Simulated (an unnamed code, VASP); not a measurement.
B3C2Br: VASP beside the unnamed code

```xyz
6
Lattice="-1.5664 1.5664 5.1374 1.5664 -1.5664 5.1374 1.5664 1.5664 -5.1374" Properties=species:S:1:pos:R:3 pbc="T T T"
B     0.0000    1.5664    2.5687
B     0.0000    0.0000    5.1374
B     1.5664    0.0000    2.5687
C     0.0000    0.0000    6.8517
C     0.0000    0.0000    3.4231
Br    0.0000    0.0000    0.0000
```

Change from the starting cell: species swapped into the CsLi2F3 type (I4/mmm, No. 139).

Alike in both runs: task relaxation of cell and atoms; functional PBE; k mesh 16 × 16 × 16; occupations gaussian, width 0.1 eV; no spin polarisation.

|  | VASP | unnamed code |
| --- | --- | --- |
| version | VASP 6.6.1 | unnamed code |
| potentials or method | VASP PAW PBE potentials, release 64 (B, C, Br) | scalar-relativistic, plane waves, PAW |
| plane-wave cutoff (eV) | 600 | 420 |
| valence electrons in the cell | 24 | 24 |

The unnamed code gave:

- gap on the k mesh at the Fermi level, each at its own relaxed structure (eV): none
- relaxed volume (Å³/atom): 8.40
- relaxed length of the cell vector where the two differ most in proportion (Å): 5.597

Task: Which values does VASP return?

Result: gap on the k mesh at the Fermi level, each at its own relaxed structure (eV): none; relaxed volume (Å³/atom): 8.40; relaxed length of the cell vector where the two differ most in proportion (Å): 5.595.

A gap of «none» marks a metal or a gap that the smearing closes.

Noted on VASP's run: the relaxation stopped at its first step, so nothing moved.

How long it took:

|  | VASP | unnamed code |
| --- | --- | --- |
| wall time | not given | 68 s |
| run on | 1 core | 1 thread |
| processor | Intel Xeon 8259CL | Arm Neoverse V2 |
| launch command | `mpirun -np 1 vasp_std > vasp.out` | `dft run input.yaml --threads 1 --pin off --max-ram 2560MiB --backend cpu --events-out ev --progress --plain --runs-dir out` |

Each run was timed once on a shared host, so it is rough. The unnamed code's time covers its whole relaxation, of 4 steps. The unnamed code was a development build. These times show the scale of the cost.
